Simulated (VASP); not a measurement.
# Li20BF20 (a cell with a defect) in VASP: single point with PBE

Aim: the single point of Li20BF20 (a cell with a defect) with PBE.

Everything below comes from runs of VASP 6.6.1. Logs are shortened: lines on timing, memory, paths and dates and some standing lists are left out, and cuts for length are marked.

## 1. The cell of the first run

The cell holds a defect, 41 atoms: a = 7.611 Å, b = 7.611 Å, c = 7.611 Å, α = 106.60°, β = 106.60°, γ = 115.38°.

## 2. Single point, PBE (with an interstitial atom, then relaxed in part)

File INCAR:

```
PREC = Accurate
ENCUT = 650
EDIFF = 1E-6
ISMEAR = 0
SIGMA = 0.01
LREAL = Auto
LASPH = T
NELM = 120
ALGO = Normal
ISIF = 2
LWAVE = F
LCHARG = F
GGA = PE
NBANDS = 128
NELECT = 200.0
GGA_COMPAT = F
```

File KPOINTS:

```
Automatic mesh
0
Gamma
  2 2 2
  0.5 0.5 0.5
```

File POSCAR:

```
Li20BF20
1.0
   -2.0340907784     -4.0681815568      6.1022723352
    2.0340907784     -4.0681815568     -6.1022723352
    6.1022723352      4.0681815568      2.0340907784
Li F B
20 20 1
Direct
    0.5301207319      0.8582242183      0.8973718145
    0.3937771547      0.7842209444      0.2015474572
    0.2608524039      0.7327489174      0.5026281855
   -0.0120188931      1.0249192334     -0.0707731227
    0.7912457704      0.9620188931      0.3369381265
    0.6832939117      0.8910889059      0.5995439892
    0.6577703025      0.5562228453      0.6904437897
    0.4894372023      0.4899226339      0.0037436765
    0.3643064741      0.4605627977      0.3004854316
    0.2172510826      0.4198792681      0.6281034865
    0.0917757817      0.6891475961      0.7718965135
    0.9250807666      0.5543076439      0.0630618735
    0.7861789575      0.5856935259      0.3962563235
    0.1657790556      0.0673265128      0.7095562103
    0.5915449167      0.1837499225      0.8004560108
    0.4600773661      0.1638210425      0.0995145684
    0.3956923561      0.1587542296      0.4707731227
    0.0589110941      0.3584550833      0.8922050058
    0.8826734872      0.2922296975      0.1984525428
    0.7662500775      0.2667060883      0.5077949942
    0.4544466450      0.6452540400      0.6078427685
    0.3047459600      0.6125887285      0.9091926050
    0.1502547092      0.5381325439      0.2008895487
    0.9006348394      0.7997452908      0.6878778347
    0.8048301541      0.7852257371      0.0394124512
    0.5984986861      0.6968070766      0.2996819755
    0.5511832894      0.3515013139      0.3983083905
    0.4118674561      0.3127570047      0.7121221653
    0.2531929234      0.2528748988      0.0016916095
    0.0845822971      0.1451698459      0.2803955830
    0.0033961235      0.4955533550      0.4908073950
    0.8499842201      0.4514607452      0.7916072119
    0.6971251012      0.3988167106      0.1003180245
    0.0458132859      0.8654177029      0.3605875488
    0.4985392548     -0.0098535333      0.4985234750
    0.3374112715      0.9466038765      0.7921572315
    0.1647742629      0.9041867141      0.1196044170
    0.9598535333      0.1583770082      0.6083927881
    0.7916229918      0.1000157799      0.9014765250
    0.6372429953      0.0493651606      0.1991104513
    0.0250000000      0.9250000000      0.2000000000
```

Potentials or basis: VASP PAW PBE potentials, release 64 (Li_sv, F, B).

Launch:

```console
$ cat potpaw_PBE.64/Li_sv/POTCAR potpaw_PBE.64/F/POTCAR potpaw_PBE.64/B/POTCAR > POTCAR
$ mpirun -np 1 vasp_std > vasp.out
```

OUTCAR:

```text
PREC = Accurate
   ENCUT = 650
   EDIFF = 1E-6
   ISMEAR = 0
   LREAL = Auto
   LASPH = T
   NELM = 120
   ISIF = 2
   GGA = PE
   NELECT = 200.0

 ion  position               nearest neighbor table
   1  0.530  0.858  0.897-  36 1.93  22 1.97  40 2.01  39 2.03  21 2.06
   2  0.394  0.784  0.202-  22 1.96  26 1.98  23 1.99  35 2.02  40 2.08   5 2.44
   3  0.261  0.733  0.503-  21 1.93  31 1.97  23 2.01  35 2.03  36 2.06
   4  0.988  0.025  0.929-  29 1.79  39 1.80  24 1.81  41 2.38   6 2.43  14 2.44  18 2.48
   5  0.791  0.962  0.337-  26 1.79  38 1.80  40 1.81  41 2.38  20 2.43   2 2.44   6 2.48
   6  0.683  0.891  0.600-  35 1.94  21 1.97  39 2.05  26 2.06  24 2.07  38 2.18   4 2.43   5 2.48

   7  0.658  0.556  0.690-  21 1.96  27 1.98  24 1.99  32 2.02  28 2.08  17 2.44
   8  0.489  0.490  0.004-  29 1.92  28 1.99  26 2.01  33 2.02  22 2.07
   9  0.364  0.461  0.300-  26 1.92  23 1.99  27 2.01  29 2.02  21 2.07
  10  0.217  0.420  0.628-  22 1.93  21 1.97  28 2.01  38 2.03  31 2.06
  11  0.092  0.689  0.772-  31 1.93  36 1.97  24 2.01  32 2.03  22 2.06
  12  0.925  0.554  0.063-  33 1.79  32 1.80  23 1.81  41 2.38  18 2.43  19 2.44  15 2.48
  13  0.786  0.586  0.396-  27 1.92  24 1.99  33 2.01  26 2.02  31 2.07
  14  0.166  0.067  0.710-  36 1.96  29 1.98  28 1.99  38 2.02  24 2.08   4 2.44
  15  0.592  0.184  0.800-  39 1.94  36 1.97  35 2.05  33 2.06  28 2.07  32 2.18  17 2.43  12 2.48
[... 12 lines left out ...]
  25  0.805  0.785  0.039-  41 1.41
  26  0.598  0.697  0.300-   5 1.79   9 1.92   2 1.98   8 2.01  13 2.02   6 2.06
  27  0.551  0.352  0.398-  17 1.79  13 1.92   7 1.98   9 2.01  16 2.02  20 2.06
  28  0.412  0.313  0.712-  17 1.81   8 1.99  14 1.99  10 2.01  15 2.07   7 2.08
  29  0.253  0.253  0.002-   4 1.79   8 1.92  14 1.98  16 2.01   9 2.02  18 2.06
  30  0.085  0.145  0.280-  41 1.41
  31  0.003  0.496  0.491-  11 1.93  19 1.96  20 1.97   3 1.97  10 2.06  13 2.07
  32  0.850  0.451  0.792-  12 1.80  20 1.94   7 2.02  11 2.03  18 2.05  15 2.18
  33  0.697  0.399  0.100-  12 1.79  16 1.92  19 1.98  13 2.01   8 2.02  15 2.06
  34  0.046  0.865  0.361-  41 1.41
  35  0.499  0.990  0.499-  17 1.80   6 1.94   2 2.02   3 2.03  15 2.05  20 2.18
  36  0.337  0.947  0.792-   1 1.93  14 1.96  15 1.97  11 1.97   3 2.06  16 2.07
  37  0.165  0.904  0.120-  41 1.41
  38  0.960  0.158  0.608-   5 1.80  18 1.94  14 2.02  10 2.03  20 2.05   6 2.18
  39  0.792  0.100  0.901-   4 1.80  15 1.94  19 2.02   1 2.03   6 2.05  18 2.18
  40  0.637  0.049  0.199-   5 1.81  16 1.99  19 1.99   1 2.01  20 2.07   2 2.08
  41  0.025  0.925  0.200-  34 1.41  25 1.41  30 1.41  37 1.41  12 2.38   5 2.38   4 2.38  17 2.38

  LATTYP: Found a body centered tetragonal cell.
 ALAT       =     9.0967305058
 C/A-ratio  =     0.8944271910

  Lattice vectors:

 A1 = (  -2.0340907784,  -4.0681815568,   6.1022723352)
 A2 = (   2.0340907784,  -4.0681815568,  -6.1022723352)
 A3 = (   6.1022723352,   4.0681815568,   2.0340907784)

Analysis of symmetry for initial positions (statically):
=====================================================================
 Subroutine PRICEL returns:
 Original cell was already a primitive cell.

 Routine SETGRP: Setting up the symmetry group for a
 body centered tetragonal supercell.

 Subroutine GETGRP returns: Found  4 space group operations
 (whereof  1 operations were pure point group operations)
 out of a pool of 16 trial point group operations.

The static configuration has the point symmetry C_1 .
 The point group associated with its full space group is S_4 .

Analysis of symmetry for dynamics (positions and initial velocities):
=====================================================================
 Subroutine PRICEL returns:
 Original cell was already a primitive cell.

 Routine SETGRP: Setting up the symmetry group for a
 body centered tetragonal supercell.

 Subroutine GETGRP returns: Found  4 space group operations
 (whereof  1 operations were pure point group operations)
 out of a pool of 16 trial point group operations.

The dynamic configuration has the point symmetry C_1 .
 The point group associated with its full space group is S_4 .

 Subroutine INISYM returns: Found  4 space group operations
 (whereof  1 operations are pure point group operations),
 and found     1 'primitive' translations

----------------------------------------------------------------------------------------

                                     Primitive cell

  volume of cell :     336.6441

  direct lattice vectors                    reciprocal lattice vectors
    -2.034090778 -4.068181557  6.102272335     0.049162014 -0.122905036  0.098324029
     2.034090778 -4.068181557 -6.102272335     0.098324029 -0.122905036 -0.049162014
     6.102272335  4.068181557  2.034090778     0.147486043  0.000000000  0.049162014

  length of vectors
     7.610870786  7.610870786  7.610870786     0.164894409  0.164894409  0.155463940

  position of ions in fractional coordinates (direct lattice)
     0.530120732  0.858224218  0.897371814
     0.393777155  0.784220944  0.201547457
     0.260852404  0.732748917  0.502628186
     0.987981107  0.024919233  0.929226877
     0.791245770  0.962018893  0.336938127
     0.683293912  0.891088906  0.599543989
[... 33 lines left out ...]
     0.637242995  0.049365161  0.199110451
     0.025000000  0.925000000  0.200000000

  ion indices of the primitive-cell ions
   primitive index   ion index
                 1           1
                 2           2
                 3           3
                 4           4
                 5           5
                 6           6
[... 33 lines left out ...]
                40          40
                41          41

----------------------------------------------------------------------------------------

 KPOINTS: Automatic mesh

Automatic generation of k-mesh.
 Grid dimensions read from file:
 generate k-points for:    2    2    2

 Generating k-lattice:

  Cartesian coordinates                     Fractional coordinates (reciprocal lattice)
     0.024581007 -0.061452518  0.049162014     0.500000000 -0.000000000 -0.000000000
     0.049162014 -0.061452518 -0.024581007     0.000000000  0.500000000  0.000000000
     0.073743021  0.000000000  0.024581007     0.000000000 -0.000000000  0.500000000

  Length of vectors
     0.082447204  0.082447204  0.077731970

  Shift w.r.t. Gamma in fractional coordinates (k-lattice)
     0.500000000  0.500000000  0.500000000

 Subroutine IBZKPT returns following result:
 ===========================================

 Found      3 irreducible k-points:

 Following reciprocal coordinates:
            Coordinates               Weight
  0.250000  0.250000  0.250000      2.000000
 -0.250000  0.250000  0.250000      4.000000
 -0.250000 -0.250000  0.250000      2.000000
   k-points           NKPTS =      3   k-points in BZ     NKDIM =      3   number of bands    NBANDS=    128
   number of dos      NEDOS =    301   number of ions     NIONS =     41
   total plane-waves  NPLWV = 262144
   dimension x,y,z NGX =    64 NGY =   64 NGZ =   64
   dimension x,y,z NGXF=   128 NGYF=  128 NGZF=  128
   ions per type =              20  20   1
   NGX,Y,Z   is equivalent  to a cutoff of  13.98, 13.98, 13.98 a.u.
   NGXF,Y,Z  is equivalent  to a cutoff of  27.96, 27.96, 27.96 a.u.
 SYSTEM =  unknown system
   PREC   = accura    normal or accurate (medium, high low for compatibility)
   ISTART =      0    job   : 0-new  1-cont  2-samecut
   ICHARG =      2    charge: 1-file 2-atom 10-const
   ISPIN  =      1    spin polarized calculation?
   LNONCOLLINEAR =      F non collinear calculations
   LSORBIT =      F    spin-orbit coupling
   LASPH  =      T    aspherical Exc in radial PAW
   ENCUT  =  650.0 eV  47.77 Ry    6.91 a.u.  15.82 15.82 15.82*2*pi/ulx,y,z
   NELM   =    120;   NELMIN=  2; NELMDL= -5     # of ELM steps
   EDIFF  = 0.1E-05   stopping-criterion for ELM
   LREAL  =      T    real-space projection
   EDIFFG = 0.1E-04   stopping-criterion for IOM
   NSW    =      0    number of steps for IOM
   IBRION =     -1    ionic relax: 0-MD 1-quasi-New 2-CG
   NFREE  =      0    steps in history (QN), initial steepest desc. (CG)
   ISIF   =      2    stress and relaxation
   ISYM   =      2    0-nonsym 1-usesym 2-fastsym
   POTIM  = 0.5000    time-step for ionic-motion
   TEBEG  =    0.0;   TEEND  =   0.0 temperature during run
   PSTRESS=    0.0 pullay stress
   NELECT =     200.0000    total number of electrons
   NUPDOWN=      -1.0000    fix difference up-down
   EMIN   =  10.00;   EMAX   =-10.00  energy-range for DOS
   EFERMI =   0.00;   METHOD = LEGACY
   ISMEAR =     0;   SIGMA  =   0.01  broadening in eV -4-tet -1-fermi 0-gaus
   EFERMI_NEDOS =   21; number of points for ismear=-14 and -15
   IALGO  =     38    algorithm
   IMIX   =      4    mixing-type and parameters
     AMIX     =   0.40;   BMIX     =  1.00
     AMIX_MAG =   1.60;   BMIX_MAG =  1.00
  volume/ion in A,a.u.               =       8.21        55.41
  Fermi-wavevector in a.u.,A,eV,Ry     =   1.376241  2.600718 25.769970  1.894039
  Thomas-Fermi vector in A             =   2.501504
   LORBIT       =      0    0 simple, 1 ext, 2 COOP (PROOUT), +10 PAW based schemes
   GGA     = PE    functional components
   LHFCALC =     F    Hartree Fock is set to
   AEXX    =    0.0000 exact exchange contribution
   IVDW    =     0    specifies the selected vdW correction
   LEPSILON=     F    determine dielectric tensor
   LRPA    =     F    only Hartree local field effects (RPA)
 non-spin polarized calculation
 Gauss-broadening in eV      SIGMA  =   0.01
  energy-cutoff  :      650.00
  volume of cell :      336.64
 maximum number of plane-waves:     12705
   NGX = 31   NGY = 31   NGZ = 31

 number of electron     200.0000003 magnetization

 Free energy of the ion-electron system (eV)
  ---------------------------------------------------
  ext. energy  EPLUGINS =         0.00000000
  ---------------------------------------------------
  free energy    TOTEN  =      -206.40449521 eV

  energy without entropy =     -206.40449521  energy(sigma->0) =     -206.40449521

 E-fermi :  -0.8189     XC(G=0):  -9.7542

 val. band max:       -0.9084088525   @ k =   0.2500   0.2500   0.2500
 cond. band min:       7.7510970499   @ k =  -0.2500   0.2500   0.2500
 fundamental gap:      8.6595059024
 Fermi energy:        -0.8188639921

 k-point     1 :       0.2500    0.2500    0.2500
  band No.  band energies     occupation
      1     -41.9190      2.00000
      2     -41.9183      2.00000
      3     -41.9171      2.00000
      4     -41.9155      2.00000
      5     -41.5623      2.00000
      6     -41.5611      2.00000
[... 334 lines left out ...]
    111      11.1952      0.00000
    112      11.1952      0.00000
 [bands above 112 left out]

------------------------ aborting loop because EDIFF is reached ----------------------------------------

  FORCE on cell =-STRESS in cart. coord.  units (eV):
  Direction    XX          YY          ZZ          XY          YZ          ZX
  --------------------------------------------------------------------------------------
  -------------------------------------------------------------------------------------
  Total      -12.2525320    -10.8956315    -12.2525320     -0.0000000      0.0000000     -0.0000000
  in kB      -58.3130077    -51.8551633    -58.3130077     -0.0000000      0.0000000     -0.0000002
  external PRESSURE =     -56.1603929 kB  Pullay stress =       0.0000000 kB

 VOLUME and BASIS-vectors are now :
 -----------------------------------------------------------------------------
  energy-cutoff  :      650.00
  volume of cell :      336.64
      direct lattice vectors                 reciprocal lattice vectors
    -2.034090778 -4.068181557  6.102272335     0.049162014 -0.122905036  0.098324029
     2.034090778 -4.068181557 -6.102272335     0.098324029 -0.122905036 -0.049162014
     6.102272335  4.068181557  2.034090778     0.147486043  0.000000000  0.049162014

 POSITION                                       TOTAL-FORCE (eV/Angst)
 -----------------------------------------------------------------------------------
      6.14340     -1.99737     -0.17684         0.020280     -0.003287     -0.009917
      2.02410     -3.97238     -1.97263        -0.007598     -0.000931      0.007986
      4.02705     -1.99737     -1.85725        -0.020280     -0.003287      0.009917
      3.71144     -0.34040      7.76700         0.017930      0.033716      0.010591
      2.40346     -5.76187     -0.35674        -0.010591     -0.033716      0.017930
      4.08125     -3.96582     -0.04849         0.007134      0.005391      0.001872
[... 33 lines left out ...]
      0.01923     -1.98323      3.99240        -0.004644     -0.004744     -0.019976
      3.05114     -3.05114     -5.08523        -0.000000     -0.000000      0.000000
 -----------------------------------------------------------------------------------
    total drift:                                0.000066      0.000069      0.000063

  FREE ENERGIE OF THE ION-ELECTRON SYSTEM (eV)
  ---------------------------------------------------
  free  energy   TOTEN  =      -206.4044952055 eV

  energy  without entropy=     -206.4044952055  energy(sigma->0) =     -206.40449521
```

It took 8 min on 1 thread of Intel Xeon (Emerald Rapids), shared host; peak memory 0.6 GiB.

What came out:

| Property | Result |
| --- | --- |
| Free energy | -206.4045 eV |
| Largest force | 0.168 eV/Å |

Forces in eV/Å, atoms in the order of the input:
```
Li   0.020 -0.003 -0.010
Li  -0.008 -0.001  0.008
Li  -0.020 -0.003  0.010
Li   0.018  0.034  0.011
Li  -0.011 -0.034  0.018
Li   0.007  0.005  0.002
Li  -0.008  0.001 -0.008
Li  -0.006 -0.005  0.016
Li  -0.016  0.005 -0.006
Li   0.010  0.003  0.020
Li  -0.010  0.003 -0.020
Li   0.011 -0.034 -0.018
Li   0.006 -0.005 -0.016
Li   0.008  0.001  0.008
Li  -0.007  0.005 -0.002
Li   0.016  0.005  0.006
Li  -0.018  0.034 -0.011
Li   0.002 -0.005 -0.007
Li   0.008 -0.001 -0.008
Li  -0.002 -0.005  0.007
F   -0.004 -0.007 -0.004
F   -0.004  0.007  0.004
F    0.005 -0.005  0.020
F   -0.020  0.005  0.005
F   -0.102  0.091 -0.098
F   -0.009  0.035  0.001
F   -0.001 -0.035 -0.009
F    0.020  0.005 -0.005
F    0.001 -0.035  0.009
F    0.098 -0.091 -0.102
F    0.004  0.007 -0.004
F   -0.029 -0.004 -0.006
F    0.009  0.035 -0.001
F    0.102  0.091  0.098
F   -0.006  0.004  0.029
F    0.004 -0.007  0.004
F   -0.098 -0.091  0.102
F    0.029 -0.004  0.006
F    0.006  0.004 -0.029
F   -0.005 -0.005 -0.020
B    0.000  0.000  0.000
```

Levels at points of the mesh, in eV from the Fermi level:
| k point | band 96 | band 97 | band 98 | band 99 | band 100 | band 101 | band 102 | band 103 | band 104 | band 105 |
| --- | --- | --- | --- | --- | --- | --- | --- | --- | --- | --- |
| (0.25, 0.25, 0.25) | -0.28 | -0.18 | -0.15 | -0.13 | -0.09 | 8.77 | 9.66 | 9.89 | 10.07 | 10.80 |

Caveat: the cell carries a net charge on a neutralising background, which shifts energy and pressure; the cell differs from its parent crystal (with an interstitial atom, then relaxed in part); the cell is charged against a uniform background, so pressure and absolute levels hang on convention.
